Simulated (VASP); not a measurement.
# Hf2SiO4 (P-3m1) in VASP: single point with PBE

Aim: the single point of Hf2SiO4 with PBE.

Program: VASP 6.6.1. These are calculated values, not measurements. Logs are shortened: lines on timing, memory, paths and dates and some standing lists are left out, and cuts for length are marked.

### 1 The cell of the first run

Symmetry: P-3m1, No. 164, trigonal system. The conventional cell has a = 3.208 Å, b = 3.208 Å, c = 15.167 Å, α = 90.00°, β = 90.00°, γ = 120.00°. Hf (site symmetry 3m) has 6 O at 2.10 Å within 2.8 Å. Within 4.4 Å of Si (site symmetry -3m) lie 6 Si at 3.21 Å and 6 O at 4.34 Å. O (site symmetry 3m) has 3 Hf at 2.10 Å and 3 O at 2.71 Å within 2.8 Å. Within 2.8 Å of O (site symmetry 3m) lie 3 Hf at 2.10 Å and 3 O at 2.71 Å.

### 2 Single point, PBE

INCAR

```
SYSTEM = Hf2SiO4
ALGO = Normal
EDIFF = 1E-6
ENCUT = 600
GGA = PE
GGA_COMPAT = .FALSE.
ISIF = 2
ISMEAR = 0
LASPH = .TRUE.
LCHARG = .FALSE.
LREAL = .FALSE.
LWAVE = .FALSE.
NBANDS = 33
NELM = 120
PREC = Accurate
SIGMA = 0.1
```

KPOINTS

```
k-points
0
G
  6 6 2
  0 0 0
```

POSCAR

```
Hf2SiO4
1.0
    3.2075217161      0.0000000000      0.0000000000
   -1.6037608580      2.7777952894      0.0000000000
    0.0000000000      0.0000000000     15.1674546781
Hf Si O
2 1 4
Direct
    0.0000000000      0.0000000000      0.6762403333
    0.0000000000      0.0000000000      0.3237596667
    0.0000000000      0.0000000000      0.0000000000
    0.3333333333      0.6666666667      0.6110116241
    0.6666666667      0.3333333333      0.3889883759
    0.6666666667      0.3333333333      0.7414595654
    0.3333333333      0.6666666667      0.2585404346
```

Potentials or basis: VASP PAW PBE potentials, release 64 (Hf_pv, Si, O).

Run with:

```console
$ cat potpaw_PBE.64/Hf_pv/POTCAR potpaw_PBE.64/Si/POTCAR potpaw_PBE.64/O/POTCAR > POTCAR
$ mpirun -np 1 vasp_std > vasp.out
```

OUTCAR:

```text
SYSTEM = Hf2SiO4
   EDIFF = 1E-6
   ENCUT = 600
   GGA = PE
   ISIF = 2
   ISMEAR = 0
   LASPH = .TRUE.
   LREAL = .FALSE.
   NELM = 120
   PREC = Accurate

 ion  position               nearest neighbor table
   1  0.000  0.000  0.676-   6 2.10   6 2.10   6 2.10   4 2.10   4 2.10   4 2.10
   2  0.000  0.000  0.324-   7 2.10   7 2.10   7 2.10   5 2.10   5 2.10   5 2.10
   3  0.000  0.000  0.000-
   4  0.333  0.667  0.611-   1 2.10   1 2.10   1 2.10
   5  0.667  0.333  0.389-   2 2.10   2 2.10   2 2.10
   6  0.667  0.333  0.741-   1 2.10   1 2.10   1 2.10
   7  0.333  0.667  0.259-   2 2.10   2 2.10   2 2.10

  LATTYP: Found a hexagonal cell.
 ALAT       =     3.2075217161
 C/A-ratio  =     4.7287145717

  Lattice vectors:

 A1 = (   3.2075217161,   0.0000000000,   0.0000000000)
 A2 = (  -1.6037608580,   2.7777952894,   0.0000000000)
 A3 = (   0.0000000000,   0.0000000000,  15.1674546781)

Analysis of symmetry for initial positions (statically):
=====================================================================
 Subroutine PRICEL returns:
 Original cell was already a primitive cell.

 Routine SETGRP: Setting up the symmetry group for a
 hexagonal supercell.

 Subroutine GETGRP returns: Found 12 space group operations
 (whereof 12 operations were pure point group operations)
 out of a pool of 24 trial point group operations.

The static configuration has the point symmetry D_3d.

Analysis of symmetry for dynamics (positions and initial velocities):
=====================================================================
 Subroutine PRICEL returns:
 Original cell was already a primitive cell.

 Routine SETGRP: Setting up the symmetry group for a
 hexagonal supercell.

 Subroutine GETGRP returns: Found 12 space group operations
 (whereof 12 operations were pure point group operations)
 out of a pool of 24 trial point group operations.

The dynamic configuration has the point symmetry D_3d.

 Subroutine INISYM returns: Found 12 space group operations
 (whereof 12 operations are pure point group operations),
 and found     1 'primitive' translations

----------------------------------------------------------------------------------------

                                     Primitive cell

  volume of cell :     135.1396

  direct lattice vectors                    reciprocal lattice vectors
     3.207521716  0.000000000  0.000000000     0.311767180  0.179998865  0.000000000
    -1.603760858  2.777795289  0.000000000     0.000000000  0.359997731  0.000000000
     0.000000000  0.000000000 15.167454678     0.000000000  0.000000000  0.065930640

  length of vectors
     3.207521716  3.207521716 15.167454678     0.359997731  0.359997731  0.065930640

  position of ions in fractional coordinates (direct lattice)
     0.000000000  0.000000000  0.676240333
     0.000000000  0.000000000  0.323759667
     0.000000000  0.000000000  0.000000000
     0.333333333  0.666666667  0.611011624
     0.666666667  0.333333333  0.388988376
     0.666666667  0.333333333  0.741459565
     0.333333333  0.666666667  0.258540435

  ion indices of the primitive-cell ions
   primitive index   ion index
                 1           1
                 2           2
                 3           3
                 4           4
                 5           5
                 6           6
                 7           7

----------------------------------------------------------------------------------------

 KPOINTS: k-points

Automatic generation of k-mesh.
 Grid dimensions read from file:
 generate k-points for:    6    6    2

 Generating k-lattice:

  Cartesian coordinates                     Fractional coordinates (reciprocal lattice)
     0.051961197  0.029999811  0.000000000     0.166666667  0.000000000  0.000000000
     0.000000000  0.059999622  0.000000000     0.000000000  0.166666667  0.000000000
     0.000000000  0.000000000  0.032965320     0.000000000  0.000000000  0.500000000

  Length of vectors
     0.059999622  0.059999622  0.032965320

  Shift w.r.t. Gamma in fractional coordinates (k-lattice)
     0.000000000  0.000000000  0.000000000

 Subroutine IBZKPT returns following result:
 ===========================================

 Found     14 irreducible k-points:

 Following reciprocal coordinates:
            Coordinates               Weight
  0.000000  0.000000  0.000000      1.000000
  0.166667 -0.000000  0.000000      6.000000
  0.333333 -0.000000  0.000000      6.000000
  0.500000 -0.000000  0.000000      3.000000
  0.166667  0.166667  0.000000      6.000000
  0.333333  0.166667  0.000000     12.000000
  0.333333  0.333333  0.000000      2.000000
  0.000000  0.000000  0.500000      1.000000
  0.166667 -0.000000  0.500000      6.000000
  0.333333 -0.000000  0.500000      6.000000
  0.500000 -0.000000  0.500000      3.000000
  0.166667  0.166667  0.500000      6.000000
  0.333333  0.166667  0.500000     12.000000
  0.333333  0.333333  0.500000      2.000000
   k-points           NKPTS =     14   k-points in BZ     NKDIM =     14   number of bands    NBANDS=     33
   number of dos      NEDOS =    301   number of ions     NIONS =      7
   total plane-waves  NPLWV =  98784
   dimension x,y,z NGX =    28 NGY =   28 NGZ =  126
   dimension x,y,z NGXF=    56 NGYF=   56 NGZF=  252
   ions per type =               2   1   4
   NGX,Y,Z   is equivalent  to a cutoff of  14.51, 14.51, 13.81 a.u.
   NGXF,Y,Z  is equivalent  to a cutoff of  29.02, 29.02, 27.62 a.u.
 SYSTEM =  Hf2SiO4
   PREC   = accura    normal or accurate (medium, high low for compatibility)
   ISTART =      0    job   : 0-new  1-cont  2-samecut
   ICHARG =      2    charge: 1-file 2-atom 10-const
   ISPIN  =      1    spin polarized calculation?
   LNONCOLLINEAR =      F non collinear calculations
   LSORBIT =      F    spin-orbit coupling
   LASPH  =      T    aspherical Exc in radial PAW
   ENCUT  =  600.0 eV  44.10 Ry    6.64 a.u.   6.41  6.41 30.29*2*pi/ulx,y,z
   NELM   =    120;   NELMIN=  2; NELMDL= -5     # of ELM steps
   EDIFF  = 0.1E-05   stopping-criterion for ELM
   LREAL  =      F    real-space projection
   EDIFFG = 0.1E-04   stopping-criterion for IOM
   NSW    =      0    number of steps for IOM
   IBRION =     -1    ionic relax: 0-MD 1-quasi-New 2-CG
   NFREE  =      0    steps in history (QN), initial steepest desc. (CG)
   ISIF   =      2    stress and relaxation
   ISYM   =      2    0-nonsym 1-usesym 2-fastsym
   POTIM  = 0.5000    time-step for ionic-motion
   TEBEG  =    0.0;   TEEND  =   0.0 temperature during run
   PSTRESS=    0.0 pullay stress
   NELECT =      48.0000    total number of electrons
   NUPDOWN=      -1.0000    fix difference up-down
   EMIN   =  10.00;   EMAX   =-10.00  energy-range for DOS
   EFERMI =   0.00;   METHOD = LEGACY
   ISMEAR =     0;   SIGMA  =   0.10  broadening in eV -4-tet -1-fermi 0-gaus
   EFERMI_NEDOS =   21; number of points for ismear=-14 and -15
   IALGO  =     38    algorithm
   IMIX   =      4    mixing-type and parameters
     AMIX     =   0.40;   BMIX     =  1.00
     AMIX_MAG =   1.60;   BMIX_MAG =  1.00
  volume/ion in A,a.u.               =      19.31       130.28
  Fermi-wavevector in a.u.,A,eV,Ry     =   1.159385  2.190920 18.288596  1.344174
  Thomas-Fermi vector in A             =   2.295978
   LORBIT       =      0    0 simple, 1 ext, 2 COOP (PROOUT), +10 PAW based schemes
   GGA     = PE    functional components
   LHFCALC =     F    Hartree Fock is set to
   AEXX    =    0.0000 exact exchange contribution
   IVDW    =     0    specifies the selected vdW correction
   LEPSILON=     F    determine dielectric tensor
   LRPA    =     F    only Hartree local field effects (RPA)
 non-spin polarized calculation
 Gauss-broadening in eV      SIGMA  =   0.10
  energy-cutoff  :      600.00
  volume of cell :      135.14
 maximum number of plane-waves:      4560
 NGX is ok and might be reduce to    28
   NGX = 13   NGY = 13   NGZ = 61

 number of electron      48.0000002 magnetization

 Free energy of the ion-electron system (eV)
  ---------------------------------------------------
  ext. energy  EPLUGINS =         0.00000000
  ---------------------------------------------------
  free energy    TOTEN  =       -63.06495990 eV

  energy without entropy =      -63.05638107  energy(sigma->0) =      -63.06067048

 E-fermi :   2.3734     XC(G=0):  -8.6081

 val. band max:        2.3431064421   @ k =   0.1667   0.1667   0.0000
 cond. band min:       2.7227374486   @ k =   0.3333  -0.0000   0.5000
 fundamental gap:      0.3796310065
 Fermi energy:         2.3733889469

 k-point     1 :       0.0000    0.0000    0.0000
  band No.  band energies     occupation
      1     -29.9094      2.00000
      2     -29.9090      2.00000
      3     -29.4214      2.00000
      4     -29.4214      2.00000
      5     -29.4214      2.00000
      6     -29.4214      2.00000
[... 25 lines left out ...]
     32       7.0146      0.00000
     33       7.4274      0.00000

 k-point     2 :       0.1667   -0.0000    0.0000
  band No.  band energies     occupation
      1     -29.8623      2.00000
      2     -29.8620      2.00000
      3     -29.6544      2.00000
      4     -29.6544      2.00000
      5     -29.4629      2.00000
      6     -29.4628      2.00000
[... 25 lines left out ...]
     32       6.8218      0.00000
     33       6.9167      0.00000

 k-point     3 :       0.3333   -0.0000    0.0000
  band No.  band energies     occupation
      1     -30.0908      2.00000
      2     -30.0907      2.00000
      3     -29.7577      2.00000
      4     -29.7574      2.00000
      5     -29.5445      2.00000
      6     -29.5445      2.00000
[... 25 lines left out ...]
     32       6.5772      0.00000
     33       7.4494      0.00000

 k-point     4 :       0.5000   -0.0000    0.0000
  band No.  band energies     occupation
      1     -30.2902      2.00000
      2     -30.2901      2.00000
      3     -29.7072      2.00000
      4     -29.7070      2.00000
      5     -29.5848      2.00000
      6     -29.5848      2.00000
[... 25 lines left out ...]
     32       6.4596      0.00000
     33       7.6017      0.00000

 k-point     5 :       0.1667    0.1667    0.0000
  band No.  band energies     occupation
      1     -29.9392      2.00000
      2     -29.9391      2.00000
      3     -29.7918      2.00000
      4     -29.7915      2.00000
      5     -29.5680      2.00000
      6     -29.5680      2.00000
[... 244 lines left out ...]
 k-point    12 :       0.1667    0.1667    0.5000
  band No.  band energies     occupation
      1     -29.9392      2.00000
      2     -29.9391      2.00000
      3     -29.7918      2.00000
      4     -29.7915      2.00000
      5     -29.5680      2.00000
      6     -29.5680      2.00000
[... 25 lines left out ...]
     32       5.9726      0.00000
     33       7.3975      0.00000

 k-point    13 :       0.3333    0.1667    0.5000
  band No.  band energies     occupation
      1     -30.1771      2.00000
      2     -30.1770      2.00000
      3     -29.7296      2.00000
      4     -29.7295      2.00000
      5     -29.6925      2.00000
      6     -29.6925      2.00000
[... 25 lines left out ...]
     32       6.0703      0.00000
     33       8.4080      0.00000

 k-point    14 :       0.3333    0.3333    0.5000
  band No.  band energies     occupation
      1     -30.0114      2.00000
      2     -30.0114      2.00000
      3     -30.0112      2.00000
      4     -30.0112      2.00000
      5     -29.6876      2.00000
      6     -29.6874      2.00000
[... 25 lines left out ...]
     32       5.5910      0.00000
     33       9.0253      0.00000

------------------------ aborting loop because EDIFF is reached ----------------------------------------

  FORCE on cell =-STRESS in cart. coord.  units (eV):
  Direction    XX          YY          ZZ          XY          YZ          ZX
  --------------------------------------------------------------------------------------
  -------------------------------------------------------------------------------------
  Total       -1.5898970     -1.5898970     -0.7029529     -0.0000000     -0.0000000     -0.0000000
  in kB      -18.8493782    -18.8493782     -8.3340152     -0.0000000     -0.0000000     -0.0000000
  external PRESSURE =     -15.3442572 kB  Pullay stress =       0.0000000 kB

 VOLUME and BASIS-vectors are now :
 -----------------------------------------------------------------------------
  energy-cutoff  :      600.00
  volume of cell :      135.14
      direct lattice vectors                 reciprocal lattice vectors
     3.207521716  0.000000000  0.000000000     0.311767180  0.179998865  0.000000000
    -1.603760858  2.777795289  0.000000000     0.000000000  0.359997731  0.000000000
     0.000000000  0.000000000 15.167454678     0.000000000  0.000000000  0.065930640

 POSITION                                       TOTAL-FORCE (eV/Angst)
 -----------------------------------------------------------------------------------
      0.00000      0.00000     10.25684         0.000000      0.000000     -0.002489
      0.00000      0.00000      4.91061         0.000000      0.000000      0.002489
      0.00000      0.00000      0.00000         0.000000      0.000000      0.000000
     -0.00000      1.85186      9.26749         0.000000     -0.000000      0.191561
      1.60376      0.92593      5.89996        -0.000000      0.000000     -0.191561
      1.60376      0.92593     11.24605        -0.000000      0.000000     -0.192704
     -0.00000      1.85186      3.92140        -0.000000     -0.000000      0.192704
 -----------------------------------------------------------------------------------
    total drift:                                0.000000     -0.000000      0.000000

  FREE ENERGIE OF THE ION-ELECTRON SYSTEM (eV)
  ---------------------------------------------------
  free  energy   TOTEN  =       -63.0649599010 eV

  energy  without entropy=      -63.0563810679  energy(sigma->0) =      -63.06067048
```

Wall time 1.8 min (1 thread of Intel Xeon 8481C, shared host); peak memory 0.33 GiB.

What came out:

* Free energy: -63.0650 eV
* Pressure: -1.5 GPa
* Largest force: 0.193 eV/Å
* Band gap on the k mesh: zero (bands 24 and 25 overlap by 1.08 eV)

Forces in eV/Å, atoms in the order of the input:
```
Hf   0.000  0.000 -0.002
Hf   0.000  0.000  0.002
Si   0.000  0.000  0.000
O    0.000  0.000  0.192
O    0.000  0.000 -0.192
O    0.000  0.000 -0.193
O    0.000  0.000  0.193
```

Stress tensor (GPa, compression positive):
```
-1.88  0.00  0.00
 0.00 -1.88  0.00
 0.00  0.00 -0.83
```

Levels at points of the mesh, in eV from the Fermi level:
| k point | band 21 | band 22 | band 23 | band 24 | band 25 | band 26 | band 27 | band 28 |
| --- | --- | --- | --- | --- | --- | --- | --- | --- |
| (0.00, 0.00, 0.00) | -3.55 | -3.54 | -3.54 | -1.29 | 1.92 | 1.92 | 1.93 | 1.93 |
| (0.50, 0.00, 0.00) | -4.20 | -3.81 | -3.69 | -2.55 | 1.38 | 1.49 | 1.63 | 2.99 |
| (0.00, 0.00, 0.50) | -3.55 | -3.54 | -3.54 | -1.30 | 1.92 | 1.92 | 1.93 | 1.93 |
| (0.50, 0.00, 0.50) | -4.20 | -3.81 | -3.69 | -2.55 | 1.37 | 1.54 | 1.60 | 3.02 |

Caveat: the k points lie up to 0.38 Å⁻¹ apart, too coarse for converged energies and pressures of a metal; spin-orbit coupling is left out, which moves the levels of the heavy elements.

The gap in the log of VASP goes by the Fermi energy; the results here count the filled bands.